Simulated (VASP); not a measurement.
A run of VASP 6.6.1:

POSCAR

```
TePb
1.0
    0.0000000000      3.2523979746      3.2523979746
    3.2523979746      0.0000000000      3.2523979746
    3.2523979746      3.2523979746      0.0000000000
Pb Te
1 1
Direct
    0.0000000000      0.0000000000      0.0000000000
    0.5000000000      0.5000000000      0.5000000000
```

File INCAR.step1:

```
PREC = Accurate
ENCUT = 520
EDIFF = 1E-5
ISMEAR = -1
SIGMA = 0.05
LREAL = F
LASPH = T
NELM = 60
ALGO = Normal
ISIF = 2
LWAVE = T
LCHARG = F
NBANDS = 17
GGA = PE
```

INCAR.step2

```
PREC = Accurate
ENCUT = 520
EDIFF = 1E-7
ISMEAR = -1
SIGMA = 0.05
LREAL = F
LASPH = T
NELM = 60
ALGO = Normal
ISIF = 2
LWAVE = F
LCHARG = F
GGA = B5
LHFCALC = T
AEXX = 0.5
ALDAX = 0.5
AGGAX = 0.5
AGGAC = 1.0
ALDAC = 0.0
PRECFOCK = Normal
NBANDS = 17
ISTART = 1
```

The input KPOINTS:

```
regular mesh
0
Gamma
  4 4 4
```

Potentials or basis: VASP PAW PBE potentials, release 64 (Pb_d, Te).

Launch:

```console
$ cat potpaw_PBE.64/Pb_d/POTCAR potpaw_PBE.64/Te/POTCAR > POTCAR
$ cp INCAR.step1 INCAR
$ mpirun -np 1 vasp_std > vasp.out
$ cp INCAR.step2 INCAR
$ mpirun -np 1 vasp_std > vasp.out
```

Hardware: 1 thread of AMD EPYC 7R13 Processor (Zen 3), on a shared host.

Q: How long does it take, and how much memory?

A: It took 19 min on 1 thread of AMD EPYC 7R13 Processor (Zen 3), on a shared host, peak memory 0.19 GiB. Counts: k points 8.
